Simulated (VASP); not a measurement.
# GaF (P4/mmm) in VASP: notebook

GaF is run at these levels: PBE0, HSE06; tasks: single point.

All numbers are computed with VASP 6.6.1; they aren't measurements. Logs are shortened: lines on timing, memory, paths and dates and some standing lists are left out, and cuts for length are marked.

### Step 1. The cell of the first run

The structure is tetragonal, space group P4/mmm (No. 123). The conventional cell has a = 3.124 Å, b = 3.124 Å, c = 3.208 Å, α = 90.00°, β = 90.00°, γ = 90.00°. Ga (site symmetry 4/mmm) has 8 F at 2.73 Å and 6 Ga at 3.12 to 3.21 Å within 3.6 Å. Within 3.6 Å of F (site symmetry 4/mmm) lie 8 Ga at 2.73 Å and 6 F at 3.12 to 3.21 Å.

### Step 2. Single point, PBE0

Input file POSCAR:

```
GaF
1.0
    3.1237254867      0.0000000000      0.0000000000
    0.0000000000      3.1237254867      0.0000000000
    0.0000000000      0.0000000000      3.2079765854
Ga F
1 1
Direct
    0.0000000000      0.0000000000      0.0000000000
    0.5000000000      0.5000000000      0.5000000000
```

Input file INCAR.step1:

```
SYSTEM = GaF
PREC     = Accurate       ! precision mode
ENCUT    = 520            ! plane-wave cutoff, eV
EDIFF    = 1E-5           ! SCF threshold, eV
ISMEAR   = -1             ! smearing method
SIGMA    = 0.05           ! smearing width, eV
LREAL    = .False.        ! projectors in reciprocal space
LASPH    = .True.         ! aspherical terms in the spheres
NELM     = 120            ! most SCF steps
ALGO     = Normal         ! electronic algorithm
ISIF     = 2              ! what is computed and relaxed
LWAVE    = .True.         ! write WAVECAR
LCHARG   = .False.        ! write CHGCAR
NBANDS   = 17             ! bands
GGA      = PE             ! functional
GGA_COMPAT= .False.
```

Input file INCAR.step2:

```
SYSTEM = GaF
PREC     = Accurate       ! precision mode
ENCUT    = 520            ! plane-wave cutoff, eV
EDIFF    = 1E-6           ! SCF threshold, eV
ISMEAR   = -1             ! smearing method
SIGMA    = 0.05           ! smearing width, eV
LREAL    = .False.        ! projectors in reciprocal space
LASPH    = .True.         ! aspherical terms in the spheres
NELM     = 120            ! most SCF steps
ALGO     = Normal         ! electronic algorithm
ISIF     = 2              ! what is computed and relaxed
LWAVE    = .False.        ! write WAVECAR
LCHARG   = .False.        ! write CHGCAR
GGA      = PE             ! functional
LHFCALC  = .True.         ! exact exchange
AEXX     = 0.25           ! exact-exchange fraction
PRECFOCK = Normal       
NBANDS   = 17             ! bands
ISTART   = 1            
GGA_COMPAT= .False.
```

Input file KPOINTS:

```
Automatic mesh
0
Gamma
  5 5 4
  0 0 0
```

Potentials or basis: VASP PAW PBE potentials, release 64 (Ga_d, F).

Started as:

```bash
$ cat potpaw_PBE.64/Ga_d/POTCAR potpaw_PBE.64/F/POTCAR > POTCAR
$ cp INCAR.step1 INCAR
$ mpirun -np 1 vasp_std > vasp.out
$ cp INCAR.step2 INCAR
$ mpirun -np 1 vasp_std > vasp.out
```

OUTCAR:

```text
SYSTEM = GaF
   PREC = Accurate
   ENCUT = 520
   EDIFF = 1E-6
   ISMEAR = -1
   LREAL = .False.
   LASPH = .True.
   NELM = 120
   ISIF = 2
   GGA = PE
   LHFCALC = .True.
   AEXX = 0.25
   PRECFOCK = Normal
   ISTART = 1

 ion  position               nearest neighbor table
   1  0.000  0.000  0.000-
   2  0.500  0.500  0.500-

  LATTYP: Found a simple tetragonal cell.
 ALAT       =     3.1237254867
 C/A-ratio  =     1.0269713517

  Lattice vectors:

 A1 = (   3.1237254867,   0.0000000000,   0.0000000000)
 A2 = (   0.0000000000,   3.1237254867,   0.0000000000)
 A3 = (   0.0000000000,   0.0000000000,   3.2079765854)

Analysis of symmetry for initial positions (statically):
=====================================================================
 Subroutine PRICEL returns:
 Original cell was already a primitive cell.

 Routine SETGRP: Setting up the symmetry group for a
 simple tetragonal supercell.

 Subroutine GETGRP returns: Found 16 space group operations
 (whereof 16 operations were pure point group operations)
 out of a pool of 16 trial point group operations.

The static configuration has the point symmetry D_4h.

Analysis of symmetry for dynamics (positions and initial velocities):
=====================================================================
 Subroutine PRICEL returns:
 Original cell was already a primitive cell.

 Routine SETGRP: Setting up the symmetry group for a
 simple tetragonal supercell.

 Subroutine GETGRP returns: Found 16 space group operations
 (whereof 16 operations were pure point group operations)
 out of a pool of 16 trial point group operations.

The dynamic configuration has the point symmetry D_4h.

 Subroutine INISYM returns: Found 16 space group operations
 (whereof 16 operations are pure point group operations),
 and found     1 'primitive' translations

----------------------------------------------------------------------------------------

                                     Primitive cell

  volume of cell :      31.3023

  direct lattice vectors                    reciprocal lattice vectors
     3.123725487  0.000000000  0.000000000     0.320130563  0.000000000  0.000000000
     0.000000000  3.123725487  0.000000000     0.000000000  0.320130563  0.000000000
     0.000000000  0.000000000  3.207976585     0.000000000  0.000000000  0.311722973

  length of vectors
     3.123725487  3.123725487  3.207976585     0.320130563  0.320130563  0.311722973

  position of ions in fractional coordinates (direct lattice)
     0.000000000  0.000000000  0.000000000
     0.500000000  0.500000000  0.500000000

  ion indices of the primitive-cell ions
   primitive index   ion index
                 1           1
                 2           2

----------------------------------------------------------------------------------------

 KPOINTS: Automatic mesh

Automatic generation of k-mesh.
 Grid dimensions read from file:
 generate k-points for:    5    5    4

 Generating k-lattice:

  Cartesian coordinates                     Fractional coordinates (reciprocal lattice)
     0.064026113  0.000000000  0.000000000     0.200000000  0.000000000  0.000000000
     0.000000000  0.064026113  0.000000000     0.000000000  0.200000000  0.000000000
     0.000000000  0.000000000  0.077930743     0.000000000  0.000000000  0.250000000

  Length of vectors
     0.064026113  0.064026113  0.077930743

  Shift w.r.t. Gamma in fractional coordinates (k-lattice)
     0.000000000  0.000000000  0.000000000

 Subroutine IBZKPT returns following result:
 ===========================================

 Found     18 irreducible k-points:

 Following reciprocal coordinates:
            Coordinates               Weight
  0.000000  0.000000  0.000000      1.000000
  0.200000  0.000000  0.000000      4.000000
  0.400000  0.000000  0.000000      4.000000
  0.200000  0.200000  0.000000      4.000000
  0.400000  0.200000  0.000000      8.000000
  0.400000  0.400000  0.000000      4.000000
[... 10 lines left out ...]
  0.400000  0.200000  0.500000      8.000000
  0.400000  0.400000  0.500000      4.000000
   k-points           NKPTS =     18   k-points in BZ     NKDIM =    100   number of bands    NBANDS=     17
   number of dos      NEDOS =    301   number of ions     NIONS =      2
   total plane-waves  NPLWV =  13824
   dimension x,y,z NGX =    24 NGY =   24 NGZ =   24
   dimension x,y,z NGXF=    48 NGYF=   48 NGZF=   48
   ions per type =               1   1
   NGX,Y,Z   is equivalent  to a cutoff of  12.77, 12.77, 12.44 a.u.
   NGXF,Y,Z  is equivalent  to a cutoff of  25.55, 25.55, 24.87 a.u.
 SYSTEM =  GaF
   PREC   = accura    normal or accurate (medium, high low for compatibility)
   ISTART =      1    job   : 0-new  1-cont  2-samecut
   ICHARG =      0    charge: 1-file 2-atom 10-const
   ISPIN  =      1    spin polarized calculation?
   LNONCOLLINEAR =      F non collinear calculations
   LSORBIT =      F    spin-orbit coupling
   LASPH  =      T    aspherical Exc in radial PAW
   ENCUT  =  520.0 eV  38.22 Ry    6.18 a.u.   5.81  5.81  5.96*2*pi/ulx,y,z
   NELM   =    120;   NELMIN=  2; NELMDL=  0     # of ELM steps
   EDIFF  = 0.1E-05   stopping-criterion for ELM
   LREAL  =      F    real-space projection
   EDIFFG = 0.1E-04   stopping-criterion for IOM
   NSW    =      0    number of steps for IOM
   IBRION =     -1    ionic relax: 0-MD 1-quasi-New 2-CG
   NFREE  =      0    steps in history (QN), initial steepest desc. (CG)
   ISIF   =      2    stress and relaxation
   ISYM   =      3    0-nonsym 1-usesym 2-fastsym
   POTIM  = 0.5000    time-step for ionic-motion
   TEBEG  =    0.0;   TEEND  =   0.0 temperature during run
   PSTRESS=    0.0 pullay stress
   NELECT =      20.0000    total number of electrons
   NUPDOWN=      -1.0000    fix difference up-down
   EMIN   =  10.00;   EMAX   =-10.00  energy-range for DOS
   EFERMI =   0.00;   METHOD = LEGACY
   ISMEAR =    -1;   SIGMA  =   0.05  broadening in eV -4-tet -1-fermi 0-gaus
   EFERMI_NEDOS =   21; number of points for ismear=-14 and -15
   IALGO  =     38    algorithm
   IMIX   =      1    mixing-type and parameters
     AMIX     =   0.40;   BMIX     =  1.00
     AMIX_MAG =   1.60;   BMIX_MAG =  1.00
  volume/ion in A,a.u.               =      15.65       105.62
  Fermi-wavevector in a.u.,A,eV,Ry     =   1.410022  2.664555 27.050583  1.988162
  Thomas-Fermi vector in A             =   2.532018
   LORBIT       =      0    0 simple, 1 ext, 2 COOP (PROOUT), +10 PAW based schemes
   GGA     = PE    functional components
   LHFCALC =     T    Hartree Fock is set to
   PRECFOCK=normal    Normal, Fast or Accurate (Low or Medium for compatibility)
   ENCUT4O =  -1.0   cutoff for four orbital integrals eV
   NKREDX  =     1    reduce k-point grid by
   NKREDY  =     1    reduce k-point grid by
   NKREDZ  =     1    reduce k-point grid by
   AEXX    =    0.2500 exact exchange contribution
   HFSCREEN=    0.0000 screening length (either q_TF or 0.3 A-1)
   HFSCREENC=   0.0000 screening length for correlation (either q_TF or 0.3 A-1)
   ENCUTFOCK=  -1.0 apply spherical cutoff to Coloumb kernel
   IVDW    =     0    specifies the selected vdW correction
   LEPSILON=     F    determine dielectric tensor
   LRPA    =     F    only Hartree local field effects (RPA)
 non-spin polarized calculation
  energy-cutoff  :      520.00
  volume of cell :       31.30
 maximum number of plane-waves:       855
 NGX is ok and might be reduce to    24
  NGX = 18; NGY = 18; NGZ = 18

 number of electron      19.9999994 magnetization

 Free energy of the ion-electron system (eV)
  ---------------------------------------------------
  ext. energy  EPLUGINS =         0.00000000
  ---------------------------------------------------
  free energy    TOTEN  =        -9.85786716 eV

  energy without entropy =       -9.85786716  energy(sigma->0) =       -9.85786716

 E-fermi :   2.2331     XC(G=0):  -7.9682

 val. band max:        1.1995167091   @ k =   0.4000   0.4000   0.5000
 cond. band min:       3.7235745593   @ k =   0.0000   0.0000   0.5000
 fundamental gap:      2.5240578502
 Fermi energy:         2.2331350740

 k-point     1 :       0.0000    0.0000    0.0000
  band No.  band energies     occupation
      1     -23.0524      2.00000
      2     -15.0364      2.00000
      3     -15.0256      2.00000
      4     -14.8757      2.00000
      5     -14.8757      2.00000
      6     -14.8677      2.00000
[... 9 lines left out ...]
     16      21.1169      0.00000
     17      26.7849      0.00000

 k-point     2 :       0.2000    0.0000    0.0000
  band No.  band energies     occupation
      1     -22.9950      2.00000
      2     -15.0257      2.00000
      3     -14.9882      2.00000
      4     -14.8940      2.00000
      5     -14.8852      2.00000
      6     -14.8743      2.00000
[... 9 lines left out ...]
     16      22.9522      0.00000
     17      23.3804      0.00000

 k-point     3 :       0.4000    0.0000    0.0000
  band No.  band energies     occupation
      1     -22.9004      2.00000
      2     -15.0200      2.00000
      3     -14.9234      2.00000
      4     -14.9184      2.00000
      5     -14.9132      2.00000
      6     -14.8720      2.00000
[... 9 lines left out ...]
     16      20.0782      0.00000
     17      21.6024      0.00000

 k-point     4 :       0.2000    0.2000    0.0000
  band No.  band energies     occupation
      1     -22.9433      2.00000
      2     -14.9987      2.00000
      3     -14.9654      2.00000
      4     -14.8994      2.00000
      5     -14.8936      2.00000
      6     -14.8896      2.00000
[... 9 lines left out ...]
     16      19.7217      0.00000
     17      22.5018      0.00000
[... 223 lines left out ...]
      1     -22.8244      2.00000
      2     -14.9583      2.00000
      3     -14.9372      2.00000
      4     -14.9137      2.00000
      5     -14.9010      2.00000
      6     -14.8878      2.00000
[... 9 lines left out ...]
     16      20.8356      0.00000
     17      22.3119      0.00000

 k-point    17 :       0.4000    0.2000    0.5000
  band No.  band energies     occupation
      1     -22.7564      2.00000
      2     -14.9489      2.00000
      3     -14.9300      2.00000
      4     -14.9271      2.00000
      5     -14.9214      2.00000
      6     -14.8405      2.00000
[... 9 lines left out ...]
     16      18.0104      0.00000
     17      24.6458      0.00000

 k-point    18 :       0.4000    0.4000    0.5000
  band No.  band energies     occupation
      1     -22.6883      2.00000
      2     -14.9725      2.00000
      3     -14.9703      2.00000
      4     -14.9633      2.00000
      5     -14.8392      2.00000
      6     -14.8367      2.00000
[... 9 lines left out ...]
     16      16.1011      0.00000
     17      25.4831      0.00000

------------------------ aborting loop because EDIFF is reached ----------------------------------------

  FORCE on cell =-STRESS in cart. coord.  units (eV):
  Direction    XX          YY          ZZ          XY          YZ          ZX
  --------------------------------------------------------------------------------------
  -------------------------------------------------------------------------------------
  Total       -0.0268584     -0.0268584     -0.0295076      0.0000000      0.0000000      0.0000000
  in kB       -1.3747200     -1.3747200     -1.5103157      0.0000000      0.0000000      0.0000000
  external PRESSURE =      -1.4199186 kB  Pullay stress =       0.0000000 kB

 VOLUME and BASIS-vectors are now :
 -----------------------------------------------------------------------------
  energy-cutoff  :      520.00
  volume of cell :       31.30
      direct lattice vectors                 reciprocal lattice vectors
     3.123725487  0.000000000  0.000000000     0.320130563  0.000000000  0.000000000
     0.000000000  3.123725487  0.000000000     0.000000000  0.320130563  0.000000000
     0.000000000  0.000000000  3.207976585     0.000000000  0.000000000  0.311722973

 POSITION                                       TOTAL-FORCE (eV/Angst)
 -----------------------------------------------------------------------------------
      0.00000      0.00000      0.00000         0.000000      0.000000      0.000000
      1.56186      1.56186      1.60399         0.000000      0.000000      0.000000
 -----------------------------------------------------------------------------------
    total drift:                               -0.000000      0.000000      0.000000

  FREE ENERGIE OF THE ION-ELECTRON SYSTEM (eV)
  ---------------------------------------------------
  free  energy   TOTEN  =        -9.8578671596 eV

  energy  without entropy=       -9.8578671595  energy(sigma->0) =       -9.85786716
```

It took 21 min on 1 thread of Oxide Virtual Turin-like, shared host; peak memory 0.12 GiB.

What came out:

```
Free energy            : -9.8579 eV
Pressure               : -0.1 GPa
Band gap on the k mesh : 2.52 eV (least direct gap 2.99 eV)
```

Caveat: the k points lie up to 0.49 Å⁻¹ apart; the PAW data sets were made with another functional, which shifts forces and pressure a little. A k mesh can miss the band edges.

[end of part 1 of 2]
